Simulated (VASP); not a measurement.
Ag3O4:

```xyz
7
Lattice="4.2890 0.0000 0.0000 0.0000 4.2890 0.0000 0.0000 0.0000 4.2890" Properties=species:S:1:pos:R:3 pbc="T T T"
Ag    2.1445    2.1445    0.0000
Ag    0.0000    2.1445    2.1445
Ag    2.1445    0.0000    2.1445
O     2.1445    2.1445    2.1445
O     2.1445    0.0000    0.0000
O     0.0000    2.1445    0.0000
O     0.0000    0.0000    2.1445
```

| Quantity | Value |
| --- | --- |
| Program | VASP 6.6.1 |
| Task | relaxation of cell and atoms |
| Functional | PBE |
| Potentials or basis | VASP PAW PBE potentials, release 64 (Ag, O) |
| Cutoff | 600 eV |
| k mesh | 4 × 4 × 4 |
| Occupations | gaussian, width 0.1 eV |
| Spin | no spin polarisation |

At the start: pressure 22.1 GPa; volume 11.27 Å³/atom.

Q: Where does the relaxation end?

A: Over 3 steps the energy falls by 92.3 meV/atom and the volume is 12.80 Å³/atom (+13.6 %); space group Pm-3m (No. 221, to 0.05 Å).

The path:
```csv
step,energy change (eV),largest force (eV/Å),pressure (GPa),volume (Å³)
1,0.0000,0.0000,22.13,78.90
2,-0.3883,0.0000,-8.86,98.05
3,-0.6464,0.0000,-0.04,89.60
```

Final structure:
```cif
data_structure
_symmetry_space_group_name_H-M 'P 1'
_symmetry_Int_Tables_number 1
_cell_length_a 4.4748
_cell_length_b 4.4748
_cell_length_c 4.4748
_cell_angle_alpha 90.000
_cell_angle_beta 90.000
_cell_angle_gamma 90.000
_cell_volume 89.60
loop_
_atom_site_label
_atom_site_type_symbol
_atom_site_fract_x
_atom_site_fract_y
_atom_site_fract_z
_atom_site_occupancy
Ag1 Ag 0.50000 0.50000 0.00000 1
Ag2 Ag 0.00000 0.50000 0.50000 1
Ag3 Ag 0.50000 0.00000 0.50000 1
O1 O 0.50000 0.50000 0.50000 1
O2 O 0.50000 0.00000 0.00000 1
O3 O 0.00000 0.50000 0.00000 1
O4 O 0.00000 0.00000 0.50000 1
```

Caveat: the k points lie up to 0.35 Å⁻¹ apart in the final cell; an odd number of electrons without spin polarisation forces a metal; a magnetic or distorted state may lie lower.

The PBE cell relaxation behind this (7 atoms in its input) took 70 s of wall time on one MPI rank of Intel Xeon 6975P-C (Granite Rapids). Launch command: `mpirun -np 1 vasp_std > vasp.out`. The host was shared with other jobs, which can slow a run.
